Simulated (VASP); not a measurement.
# InSe: single point with PBEsol

InSe:

```xyz
8
Lattice="4.0080 0.0000 0.0000 -2.0040 3.4711 0.0000 0.0000 0.0000 16.8849" Properties=species:S:1:pos:R:3 pbc="T T T"
In    0.0000    0.0000    9.8307
In    0.0000    0.0000    7.0541
In    0.0000    2.3140   15.4967
In    0.0000    2.3140    1.3882
Se    2.0040    1.1570   14.2189
Se    2.0040    1.1570    2.6660
Se    0.0000    2.3140   11.1083
Se    0.0000    2.3140    5.7765
```

```
Program                : VASP 6.6.1
Task                   : single point
Functional             : PBEsol
Potentials or basis    : VASP PAW PBE potentials, release 64 (In_d, Se)
Cutoff                 : 500 eV
k mesh                 : 12 × 12 × 2
Occupations            : gaussian, width 0.02 eV
Spin                   : no spin polarisation
Dipole correction      : no
Further INCAR settings : ALGO = Normal; EDIFF = 1e-06; NBANDS = 48
```

```json
{"Pressure": "0.1 GPa", "Largest force": "0.020 eV/Å", "Band gap on the k mesh": "0.37 eV"}
```

Forces in eV/Å, atoms in the order of the input:
```
In   0.000  0.000 -0.018
In   0.000  0.000  0.018
In   0.000  0.000  0.018
In   0.000  0.000 -0.018
Se   0.000  0.000 -0.020
Se   0.000  0.000  0.020
Se   0.000  0.000  0.020
Se   0.000  0.000 -0.020
```

Levels at points of the mesh, in eV from the valence-band top:
| k point | band 36 | band 37 | band 38 | band 39 | band 40 | band 41 |
| --- | --- | --- | --- | --- | --- | --- |
| (0.00, 0.00, 0.00) | -1.11 | -1.11 | 0.00 | 0.37 | 1.63 | 2.01 |
| (0.50, 0.00, 0.00) | -2.02 | -1.83 | -1.59 | 1.29 | 1.34 | 1.72 |
| (0.00, 0.00, 0.50) | -1.13 | -0.92 | -0.89 | 1.14 | 1.19 | 2.06 |
| (0.50, 0.00, 0.50) | -2.09 | -1.70 | -1.56 | 1.15 | 1.26 | 1.71 |

Wall time 10 min on 1 thread of Oxide Virtual Turin-like Processor (shared host), peak memory 0.49 GiB.

Caveat: the PAW data sets were made with another functional, which shifts forces and pressure a little; spin-orbit coupling is left out, which moves the levels of the heavy elements; this functional lacks dispersion, which binds layers or chains, so the pressure and a relaxed spacing across them are unreliable.
